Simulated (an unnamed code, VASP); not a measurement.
MgO in VASP and in the unnamed code

The input POSCAR:

```
MgO
1.0
    2.6233491278      0.0400060742      0.0000000000
    0.0400060742      2.6233491278      0.0000000000
    0.0000000000      0.0000000000      2.6233491278
Mg O
1 1
Direct
    0.0000000000      0.0000000000      0.0000000000
    0.5000000000      0.5000000000      0.5000000000
```

INCAR.step1

```
PREC     = Accurate       # precision mode
ENCUT    = 920            # plane-wave cutoff, eV
ISMEAR   = 0              # smearing method
SIGMA    = 0.01           # smearing width, eV
LREAL    = F              # projectors in reciprocal space
LASPH    = T              # aspherical terms in the spheres
NELM     = 120            # most SCF steps
NBANDS   = 15             # bands
GGA      = PE             # functional
ALGO     = Normal         # electronic algorithm
EDIFF    = 1E-5           # SCF threshold, eV
LWAVE    = T              # write WAVECAR
LCHARG   = F              # write CHGCAR
GGA_COMPAT= F
```

INCAR.step2

```
PREC     = Accurate       # precision mode
ENCUT    = 920            # plane-wave cutoff, eV
EDIFF    = 1E-6           # SCF threshold, eV
ISMEAR   = 0              # smearing method
SIGMA    = 0.01           # smearing width, eV
LREAL    = F              # projectors in reciprocal space
LASPH    = T              # aspherical terms in the spheres
NELM     = 120            # most SCF steps
ALGO     = Normal         # electronic algorithm
ISIF     = 2              # what is computed and relaxed
LWAVE    = F              # write WAVECAR
LCHARG   = T              # write CHGCAR
METAGGA  = R2SCAN         # meta-GGA
LMIXTAU  = T            
LELF     = T              # ELF
LVHAR    = T            
NBANDS   = 15             # bands
ISTART   = 1            
GGA_COMPAT= F
```

File KPOINTS:

```
regular mesh
0
Gamma
  10 10 10
```

Input for the unnamed code:

```yaml
crystal:
  lattice:
    - [2.6233491278, 0.0400060742, 0.0]
    - [0.0400060742, 2.6233491278, 0.0]
    - [0.0, 0.0, 2.6233491278]
  atoms:
    - { symbol: Mg, position: [0.0, 0.0, 0.0] }
    - { symbol: O, position: [0.5, 0.5, 0.5] }
kpoints:
  mp_grid: { grid: [10, 10, 10] }
  band_path:
    path: [[0.0, 0.0, 0.0], [0.0, 0.5, 0.0], [0.5, 0.5, 0.0], [0.5, 0.5, 0.5]]
    npoints: 1
hamiltonian:
  xc: r2scan
scf:
  occupations: { method: fixed }
  n_extra_bands: 4
output:
  forces: true
  stress: true
  eigenvalues: true
  write_density: true
  write_potential: true
  elf: true
  volumetric_format: npy
```

Change from the starting cell: shear_xy strain +3.0%.

Alike in both runs: task single point; functional r2SCAN; k mesh 10 × 10 × 10; no spin polarisation.

|  | VASP | unnamed code |
| --- | --- | --- |
| version | VASP 6.6.1 | unnamed code |
| potentials or method | VASP PAW PBE potentials, release 64 (Mg_sv, O) | plane waves, PAW |
| plane-wave cutoff (eV) | 920 | 500 |
| occupations | gaussian, width 0.01 eV | fixed |
| valence electrons in the cell | 16 | 16 |

|  | VASP | unnamed code | unnamed code less VASP |
| --- | --- | --- | --- |
| gap on the k mesh at the Fermi level (eV) | 3.53 | 3.50 | -0.026 |
| pressure (GPa) | 0.7 | 0.1 | -0.60 |
| traceless stress, the component that is largest in VASP (GPa) | 1.82 | 1.87 | +0.055 |

VASP's potentials were made for PBE, not for r2SCAN.

Cost of the runs:

|  | VASP | unnamed code |
| --- | --- | --- |
| wall time | not given | 2 s |
| run on | 1 core | 4 threads |
| processor | AMD EPYC 7R13 (Zen 3) | Intel Xeon Platinum 8259CL (Skylake/Cascade Lake) |
| launch command | `mpirun -np 1 vasp_std > vasp.out` | `dft run input.yaml --threads 4 --pin off --max-ram 3686MiB --backend cpu --events-out ev --progress --plain --runs-dir out` |

Each run was timed once on a shared host, so it is rough. A time includes anything else that the run computed. The unnamed code was a development build. These times show the scale of the cost.
